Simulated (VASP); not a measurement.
# InP3 (Pm-3n) in VASP: a series of runs

InP3 is run at these levels: r2SCAN; tasks: single point.

All numbers are computed with VASP 6.6.1; they aren't measurements. Logs are shortened: lines on timing, memory, paths and dates and some standing lists are left out, and cuts for length are marked.

### 1 The cell of the first run

The structure is cubic, space group Pm-3n (No. 223). The conventional cell has a = 5.444 Å, b = 5.444 Å, c = 5.444 Å, α = 90.00°, β = 90.00°, γ = 90.00°. In (site symmetry m-3) has 12 P at 3.04 Å within 4.0 Å. P (site symmetry -4m2) has 10 P at 2.72 to 3.33 Å and 4 In at 3.04 Å within 3.6 Å.

### 2 Single point, r2SCAN

POSCAR

```
InP3
1.0
    5.4441037741      0.0000000000      0.0000000000
    0.0000000000      5.4441037741      0.0000000000
    0.0000000000      0.0000000000      5.4441037741
In P
2 6
Direct
    0.0000000000      0.0000000000      0.0000000000
    0.5000000000      0.5000000000      0.5000000000
    0.0000000000      0.5000000000      0.2500000000
    0.0000000000      0.5000000000      0.7500000000
    0.2500000000      0.0000000000      0.5000000000
    0.7500000000      0.0000000000      0.5000000000
    0.5000000000      0.7500000000      0.0000000000
    0.5000000000      0.2500000000      0.0000000000
```

INCAR.step1

```
PREC = Accurate ; ENCUT = 550
ISMEAR = 0 ; SIGMA = 0.1
LREAL = F ; LASPH = T
NELM = 120 ; NBANDS = 38
GGA = PE ; ALGO = Normal
EDIFF = 1E-5 ; LWAVE = T
LCHARG = F ; GGA_COMPAT = F
```

INCAR.step2

```
PREC = Accurate ; ENCUT = 550
EDIFF = 1E-6 ; ISMEAR = 0
SIGMA = 0.1 ; LREAL = F
LASPH = T ; NELM = 120
ALGO = Normal ; ISIF = 2
LWAVE = F ; LCHARG = F
METAGGA = R2SCAN ; LMIXTAU = T
NBANDS = 38 ; ISTART = 1
GGA_COMPAT = F
```

KPOINTS

```
Automatic mesh
0
Gamma
  4 4 4
```

Potentials or basis: VASP PAW PBE potentials, release 64 (In_d, P).

Command:

```console
$ cat potpaw_PBE.64/In_d/POTCAR potpaw_PBE.64/P/POTCAR > POTCAR
$ cp INCAR.step1 INCAR
$ mpirun -np 1 vasp_std > vasp.out
$ cp INCAR.step2 INCAR
$ mpirun -np 1 vasp_std > vasp.out
```

OUTCAR:

```text
PREC = Accurate
   ENCUT = 550
   EDIFF = 1E-6
   ISMEAR = 0
   LREAL = F
   LASPH = T
   NELM = 120
   ISIF = 2
   METAGGA = R2SCAN
   ISTART = 1

 ion  position               nearest neighbor table
   1  0.000  0.000  0.000-   3 3.04   4 3.04   5 3.04   6 3.04   7 3.04   8 3.04   5 3.04   6 3.04
                             3 3.04   4 3.04   7 3.04   8 3.04
   2  0.500  0.500  0.500-   3 3.04   4 3.04   5 3.04   6 3.04   7 3.04   8 3.04   7 3.04   8 3.04
                             5 3.04   6 3.04   3 3.04   4 3.04
   3  0.000  0.500  0.250-   4 2.72   4 2.72   1 3.04   2 3.04   1 3.04   2 3.04
   4  0.000  0.500  0.750-   3 2.72   3 2.72   1 3.04   2 3.04   1 3.04   2 3.04
   5  0.250  0.000  0.500-   6 2.72   6 2.72   1 3.04   1 3.04   2 3.04   2 3.04
   6  0.750  0.000  0.500-   5 2.72   5 2.72   1 3.04   1 3.04   2 3.04   2 3.04
   7  0.500  0.750  0.000-   8 2.72   8 2.72   1 3.04   2 3.04   2 3.04   1 3.04
   8  0.500  0.250  0.000-   7 2.72   7 2.72   1 3.04   2 3.04   2 3.04   1 3.04

  LATTYP: Found a simple cubic cell.
 ALAT       =     5.4441037741

  Lattice vectors:

 A1 = (   5.4441037741,   0.0000000000,   0.0000000000)
 A2 = (   0.0000000000,   5.4441037741,   0.0000000000)
 A3 = (   0.0000000000,   0.0000000000,   5.4441037741)

Analysis of symmetry for initial positions (statically):
=====================================================================
 Subroutine PRICEL returns:
 Original cell was already a primitive cell.

 Routine SETGRP: Setting up the symmetry group for a
 simple cubic supercell.

 Subroutine GETGRP returns: Found 48 space group operations
 (whereof 24 operations were pure point group operations)
 out of a pool of 48 trial point group operations.

The static configuration has the point symmetry T_h .
 The point group associated with its full space group is O_h .

Analysis of symmetry for dynamics (positions and initial velocities):
=====================================================================
 Subroutine PRICEL returns:
 Original cell was already a primitive cell.

 Routine SETGRP: Setting up the symmetry group for a
 simple cubic supercell.

 Subroutine GETGRP returns: Found 48 space group operations
 (whereof 24 operations were pure point group operations)
 out of a pool of 48 trial point group operations.

The dynamic configuration has the point symmetry T_h .
 The point group associated with its full space group is O_h .

 Subroutine INISYM returns: Found 48 space group operations
 (whereof 24 operations are pure point group operations),
 and found     1 'primitive' translations

----------------------------------------------------------------------------------------

                                     Primitive cell

  volume of cell :     161.3538

  direct lattice vectors                    reciprocal lattice vectors
     5.444103774  0.000000000  0.000000000     0.183684963  0.000000000  0.000000000
     0.000000000  5.444103774  0.000000000     0.000000000  0.183684963  0.000000000
     0.000000000  0.000000000  5.444103774     0.000000000  0.000000000  0.183684963

  length of vectors
     5.444103774  5.444103774  5.444103774     0.183684963  0.183684963  0.183684963

  position of ions in fractional coordinates (direct lattice)
     0.000000000  0.000000000  0.000000000
     0.500000000  0.500000000  0.500000000
     0.000000000  0.500000000  0.250000000
     0.000000000  0.500000000  0.750000000
     0.250000000  0.000000000  0.500000000
     0.750000000  0.000000000  0.500000000
     0.500000000  0.750000000  0.000000000
     0.500000000  0.250000000  0.000000000

  ion indices of the primitive-cell ions
   primitive index   ion index
                 1           1
                 2           2
                 3           3
                 4           4
                 5           5
                 6           6
                 7           7
                 8           8

----------------------------------------------------------------------------------------

 KPOINTS: Automatic mesh

Automatic generation of k-mesh.
 Grid dimensions read from file:
 generate k-points for:    4    4    4

 Generating k-lattice:

  Cartesian coordinates                     Fractional coordinates (reciprocal lattice)
     0.045921241  0.000000000  0.000000000     0.250000000  0.000000000  0.000000000
     0.000000000  0.045921241  0.000000000     0.000000000  0.250000000  0.000000000
     0.000000000  0.000000000  0.045921241     0.000000000  0.000000000  0.250000000

  Length of vectors
     0.045921241  0.045921241  0.045921241

  Shift w.r.t. Gamma in fractional coordinates (k-lattice)
     0.000000000  0.000000000  0.000000000

 Subroutine IBZKPT returns following result:
 ===========================================

 Found     10 irreducible k-points:

 Following reciprocal coordinates:
            Coordinates               Weight
  0.000000  0.000000  0.000000      1.000000
  0.250000  0.000000  0.000000      6.000000
  0.500000  0.000000  0.000000      3.000000
  0.250000  0.250000  0.000000     12.000000
  0.500000  0.250000  0.000000     12.000000
  0.500000  0.500000  0.000000      3.000000
  0.250000  0.250000  0.250000      8.000000
  0.500000  0.250000  0.250000     12.000000
  0.500000  0.500000  0.250000      6.000000
  0.500000  0.500000  0.500000      1.000000
   k-points           NKPTS =     10   k-points in BZ     NKDIM =     10   number of bands    NBANDS=     38
   number of dos      NEDOS =    301   number of ions     NIONS =      8
   total plane-waves  NPLWV =  74088
   dimension x,y,z NGX =    42 NGY =   42 NGZ =   42
   dimension x,y,z NGXF=    84 NGYF=   84 NGZF=   84
   ions per type =               2   6
   NGX,Y,Z   is equivalent  to a cutoff of  12.83, 12.83, 12.83 a.u.
   NGXF,Y,Z  is equivalent  to a cutoff of  25.65, 25.65, 25.65 a.u.
 SYSTEM =  unknown system
   PREC   = accura    normal or accurate (medium, high low for compatibility)
   ISTART =      1    job   : 0-new  1-cont  2-samecut
   ICHARG =      0    charge: 1-file 2-atom 10-const
   ISPIN  =      1    spin polarized calculation?
   LNONCOLLINEAR =      F non collinear calculations
   LSORBIT =      F    spin-orbit coupling
   LASPH  =      T    aspherical Exc in radial PAW
   ENCUT  =  550.0 eV  40.42 Ry    6.36 a.u.  10.41 10.41 10.41*2*pi/ulx,y,z
   NELM   =    120;   NELMIN=  2; NELMDL=  0     # of ELM steps
   EDIFF  = 0.1E-05   stopping-criterion for ELM
   LREAL  =      F    real-space projection
   EDIFFG = 0.1E-04   stopping-criterion for IOM
   NSW    =      0    number of steps for IOM
   IBRION =     -1    ionic relax: 0-MD 1-quasi-New 2-CG
   NFREE  =      0    steps in history (QN), initial steepest desc. (CG)
   ISIF   =      2    stress and relaxation
   ISYM   =      2    0-nonsym 1-usesym 2-fastsym
   POTIM  = 0.5000    time-step for ionic-motion
   TEBEG  =    0.0;   TEEND  =   0.0 temperature during run
   PSTRESS=    0.0 pullay stress
   NELECT =      56.0000    total number of electrons
   NUPDOWN=      -1.0000    fix difference up-down
   EMIN   =  10.00;   EMAX   =-10.00  energy-range for DOS
   EFERMI =   0.00;   METHOD = LEGACY
   ISMEAR =     0;   SIGMA  =   0.10  broadening in eV -4-tet -1-fermi 0-gaus
   EFERMI_NEDOS =   21; number of points for ismear=-14 and -15
   IALGO  =     38    algorithm
   IMIX   =      4    mixing-type and parameters
     AMIX     =   0.40;   BMIX     =  1.00
     AMIX_MAG =   1.60;   BMIX_MAG =  1.00
  volume/ion in A,a.u.               =      20.17       136.11
  Fermi-wavevector in a.u.,A,eV,Ry     =   1.150477  2.174085 18.008621  1.323596
  Thomas-Fermi vector in A             =   2.287140
   LORBIT       =      0    0 simple, 1 ext, 2 COOP (PROOUT), +10 PAW based schemes
   METAGGA = R2SCAN    functional components
   LHFCALC =     F    Hartree Fock is set to
   AEXX    =    0.0000 exact exchange contribution
   IVDW    =     0    specifies the selected vdW correction
   LEPSILON=     F    determine dielectric tensor
   LRPA    =     F    only Hartree local field effects (RPA)
 non-spin polarized calculation
 Gauss-broadening in eV      SIGMA  =   0.10
  energy-cutoff  :      550.00
  volume of cell :      161.35
 maximum number of plane-waves:      4748
 NGX is ok and might be reduce to    42

 number of electron      55.9999993 magnetization

 Free energy of the ion-electron system (eV)
  ---------------------------------------------------
  ext. energy  EPLUGINS =         0.00000000
  ---------------------------------------------------
  free energy    TOTEN  =       -91.55283002 eV

  energy without entropy =      -91.52258543  energy(sigma->0) =      -91.53770773

 E-fermi :   6.7783     XC(G=0): -11.0192

 val. band max:        6.7564253680   @ k =   0.5000   0.5000   0.5000
 cond. band min:       6.8015892453   @ k =   0.2500   0.2500   0.0000
 fundamental gap:      0.0451638773
 Fermi energy:         6.7783328827

 k-point     1 :       0.0000    0.0000    0.0000
  band No.  band energies     occupation
      1      -8.3458      2.00000
      2      -8.3458      2.00000
      3      -8.2540      2.00000
      4      -8.2540      2.00000
      5      -8.2506      2.00000
      6      -8.2506      2.00000
[... 30 lines left out ...]
     37      11.4849      0.00000
     38      11.4849      0.00000

 k-point     2 :       0.2500    0.0000    0.0000
  band No.  band energies     occupation
      1      -8.3293      2.00000
      2      -8.3214      2.00000
      3      -8.2642      2.00000
      4      -8.2534      2.00000
      5      -8.2507      2.00000
      6      -8.2507      2.00000
[... 30 lines left out ...]
     37      11.6513      0.00000
     38      12.1968      0.00000
[... 285 lines left out ...]
     37      10.3322      0.00000
     38      10.9492      0.00000

 k-point    10 :       0.5000    0.5000    0.5000
  band No.  band energies     occupation
      1      -8.2584      2.00000
      2      -8.2584      2.00000
      3      -8.2584      2.00000
      4      -8.2584      2.00000
      5      -8.2584      2.00000
      6      -8.2584      2.00000
[... 30 lines left out ...]
     37      11.0236      0.00000
     38      11.0236      0.00000

------------------------ aborting loop because EDIFF is reached ----------------------------------------

  FORCE on cell =-STRESS in cart. coord.  units (eV):
  Direction    XX          YY          ZZ          XY          YZ          ZX
  --------------------------------------------------------------------------------------
  -------------------------------------------------------------------------------------
  Total       -7.6821164     -7.6821164     -7.6821164     -0.0000000      0.0000000     -0.0000000
  in kB      -76.2802806    -76.2802806    -76.2802806     -0.0000000      0.0000000     -0.0000000
  external PRESSURE =     -76.2802806 kB  Pullay stress =       0.0000000 kB

 VOLUME and BASIS-vectors are now :
 -----------------------------------------------------------------------------
  energy-cutoff  :      550.00
  volume of cell :      161.35
      direct lattice vectors                 reciprocal lattice vectors
     5.444103774  0.000000000  0.000000000     0.183684963  0.000000000  0.000000000
     0.000000000  5.444103774  0.000000000     0.000000000  0.183684963  0.000000000
     0.000000000  0.000000000  5.444103774     0.000000000  0.000000000  0.183684963

 POSITION                                       TOTAL-FORCE (eV/Angst)
 -----------------------------------------------------------------------------------
      0.00000      0.00000      0.00000         0.000000      0.000000     -0.000000
      2.72205      2.72205      2.72205         0.000000      0.000000     -0.000000
      0.00000      2.72205      1.36103         0.000000     -0.000000     -0.000000
      0.00000      2.72205      4.08308         0.000000     -0.000000      0.000000
      1.36103      0.00000      2.72205         0.000000     -0.000000     -0.000000
      4.08308      0.00000      2.72205        -0.000000      0.000000      0.000000
      2.72205      4.08308      0.00000        -0.000000      0.000000     -0.000000
      2.72205      1.36103      0.00000        -0.000000     -0.000000      0.000000
 -----------------------------------------------------------------------------------
    total drift:                                0.000000     -0.000000     -0.000000

  FREE ENERGIE OF THE ION-ELECTRON SYSTEM (eV)
  ---------------------------------------------------
  free  energy   TOTEN  =       -91.5528300196 eV

  energy  without entropy=      -91.5225854347  energy(sigma->0) =      -91.53770773
```

Run time: 4 min. Hardware: 1 thread of Intel Xeon 8481C, shared host; peak memory 0.31 GiB.

What came out:

```
Free energy            : -91.5528 eV
Pressure               : -7.6 GPa
Band gap on the k mesh : zero (bands 28 and 29 overlap by 1.61 eV)
```

Levels at points of the mesh, in eV from the Fermi level:
```tsv
k point	band 26	band 27	band 28	band 29	band 30	band 31
(0.00, 0.00, 0.00)	-1.51	-1.42	-1.42	-1.42	0.05	0.90
(0.50, 0.00, 0.00)	-1.35	-0.59	-0.59	-0.53	-0.53	1.13
(0.50, 0.50, 0.00)	-0.94	-0.62	0.15	0.15	0.31	1.34
(0.50, 0.50, 0.50)	-0.02	-0.02	-0.02	-0.02	-0.02	0.27
```

Caveat: the cell stands under tension; the PAW data sets were made with another functional, which shifts forces and pressure a little; spin-orbit coupling is left out, which moves the levels of the heavy elements.

### 3 Single point, r2SCAN

This run uses another cell than the first one, of 17.74 Å³/atom.

Edit POSCAR of step 2 so:

```diff
@@ -2,5 +2,5 @@
 1.0
-    5.4441037741      0.0000000000      0.0000000000
-    0.0000000000      5.4441037741      0.0000000000
-    0.0000000000      0.0000000000      5.4441037741
+    5.2159916978      0.0000000000      0.0000000000
+    0.0000000000      5.2159916978      0.0000000000
+    0.0000000000      0.0000000000      5.2159916978
 In P
```

INCAR.step1

```
SYSTEM = InP3
PREC = Accurate ; ENCUT = 550
ISMEAR = 0 ; SIGMA = 0.1
LREAL = .FALSE. ; LASPH = .TRUE.
NELM = 120 ; NBANDS = 38
GGA = PE ; ALGO = Normal
EDIFF = 1E-5 ; LWAVE = .TRUE.
LCHARG = .FALSE. ; GGA_COMPAT = .FALSE.
```

INCAR.step2

```
SYSTEM = InP3
PREC = Accurate ; ENCUT = 550
EDIFF = 1E-6 ; ISMEAR = 0
SIGMA = 0.1 ; LREAL = .FALSE.
LASPH = .TRUE. ; NELM = 120
ALGO = Normal ; ISIF = 2
LWAVE = .FALSE. ; LCHARG = .FALSE.
METAGGA = R2SCAN ; LMIXTAU = .TRUE.
NBANDS = 38 ; ISTART = 1
GGA_COMPAT = .FALSE.
```

KPOINTS

```
regular mesh
0
G
  8 8 8
  0 0 0
```

Potentials or basis: VASP PAW PBE potentials, release 64 (In_d, P).

Command:

```console
$ cat potpaw_PBE.64/In_d/POTCAR potpaw_PBE.64/P/POTCAR > POTCAR
$ cp INCAR.step1 INCAR
$ mpirun -np 1 vasp_std > vasp.out
$ cp INCAR.step2 INCAR
$ mpirun -np 1 vasp_std > vasp.out
```

OUTCAR:

```text
SYSTEM = InP3
   PREC = Accurate
   ENCUT = 550
   EDIFF = 1E-6
   ISMEAR = 0
   LREAL = .FALSE.
   LASPH = .TRUE.
   NELM = 120
   ISIF = 2
   METAGGA = R2SCAN
   ISTART = 1

 ion  position               nearest neighbor table
   1  0.000  0.000  0.000-   3 2.92   4 2.92   5 2.92   6 2.92   7 2.92   8 2.92   5 2.92   6 2.92
                             3 2.92   4 2.92   7 2.92   8 2.92
   2  0.500  0.500  0.500-   3 2.92   4 2.92   5 2.92   6 2.92   7 2.92   8 2.92   7 2.92   8 2.92
                             5 2.92   6 2.92   3 2.92   4 2.92
   3  0.000  0.500  0.250-   4 2.61   4 2.61   1 2.92   2 2.92   1 2.92   2 2.92
   4  0.000  0.500  0.750-   3 2.61   3 2.61   1 2.92   2 2.92   1 2.92   2 2.92
[... 1204 lines left out ...]
  external PRESSURE =       1.3263175 kB  Pullay stress =       0.0000000 kB

 VOLUME and BASIS-vectors are now :
 -----------------------------------------------------------------------------
  energy-cutoff  :      550.00
  volume of cell :      141.91
      direct lattice vectors                 reciprocal lattice vectors
     5.215991698  0.000000000  0.000000000     0.191718097  0.000000000  0.000000000
     0.000000000  5.215991698  0.000000000     0.000000000  0.191718097  0.000000000
     0.000000000  0.000000000  5.215991698     0.000000000  0.000000000  0.191718097

 POSITION                                       TOTAL-FORCE (eV/Angst)
 -----------------------------------------------------------------------------------
      0.00000      0.00000      0.00000         0.000000      0.000000     -0.000000
      2.60800      2.60800      2.60800         0.000000      0.000000     -0.000000
      0.00000      2.60800      1.30400        -0.000000      0.000000     -0.000000
      0.00000      2.60800      3.91199         0.000000     -0.000000     -0.000000
      1.30400      0.00000      2.60800         0.000000     -0.000000      0.000000
      3.91199      0.00000      2.60800        -0.000000     -0.000000     -0.000000
      2.60800      3.91199      0.00000        -0.000000     -0.000000      0.000000
      2.60800      1.30400      0.00000        -0.000000      0.000000      0.000000
 -----------------------------------------------------------------------------------
    total drift:                               -0.000000      0.000000     -0.000000

  FREE ENERGIE OF THE ION-ELECTRON SYSTEM (eV)
  ---------------------------------------------------
  free  energy   TOTEN  =       -92.1151115650 eV

  energy  without entropy=      -92.0956804854  energy(sigma->0) =      -92.10539603
```

Wall time 6.9 min (1 thread of Oxide Virtual Turin-like, shared host); peak memory 0.32 GiB.

What came out:

```yaml
Free_energy: -92.1151 eV
Pressure: 0.1 GPa
Band_gap_on_the_k_mesh: zero (bands 28 and 29 overlap by 1.42 eV)
```

Caveat: the PAW data sets were made with another functional, which shifts forces and pressure a little; spin-orbit coupling is left out, which moves the levels of the heavy elements.

The gap in the log of VASP goes by the Fermi energy; the results here count the filled bands.